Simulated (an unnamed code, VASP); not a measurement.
# MnI3 in VASP and in the unnamed code

```xyz
4
Lattice="5.6977 0.0000 0.0000 0.0000 5.6977 0.0000 0.0000 0.0000 5.6977" Properties=species:S:1:pos:R:3 pbc="T T T"
Mn    0.0000    0.0000    0.0000
I     2.8488    0.0000    0.0000
I     0.0000    0.0000    2.8488
I     0.0000    2.8488    0.0000
```

Alike in both runs: task single point; functional PBE; k mesh 4 × 4 × 4; occupations gaussian, width 0.05 eV; collinear spin; Hubbard terms Mn d U = 3.9 eV.

|  | VASP | unnamed code |
| --- | --- | --- |
| version | VASP 6.6.1 | unnamed code |
| potentials or method | VASP PAW PBE potentials, release 64 (Mn_pv, I) | scalar-relativistic, plane waves, PAW |
| plane-wave cutoff (eV) | 500 | 420 |
| valence electrons in the cell | 34 | 66 |

```csv
,VASP,unnamed code,unnamed code less VASP
gap on the k mesh at the Fermi level (eV),none,none,-
pressure (GPa),0.4,0.5,+0.15
net moment per atom (μB),1.09,1.09,0.000
size of the moment on the site where the two differ most (μB),4.52,4.55,+0.035
```

Site moments also hang on the region over which each program counts them. The programs project onto different local orbitals, so the same U acts differently, and such runs can settle in different states. A gap of «none» marks a metal or a gap that the smearing closes. VASP's potentials hold 34 valence electrons a cell and the unnamed code's 66, so a difference there can come from the potentials and not from the codes. The unnamed code's warnings: filled band counts differ across k points.

Spin-orbit coupling is off throughout.

Time and hardware:

- unnamed code: 8.6 s of wall time on 2 threads of an Arm Neoverse V2, started by `dft run input.yaml --threads 2 --pin off --max-ram 2662MiB --backend cpu --events-out ev --progress --plain --runs-dir out`.

Each time is that of a single run on a shared host, so it is rough. A time includes anything else that the run computed. The unnamed code was a development build.
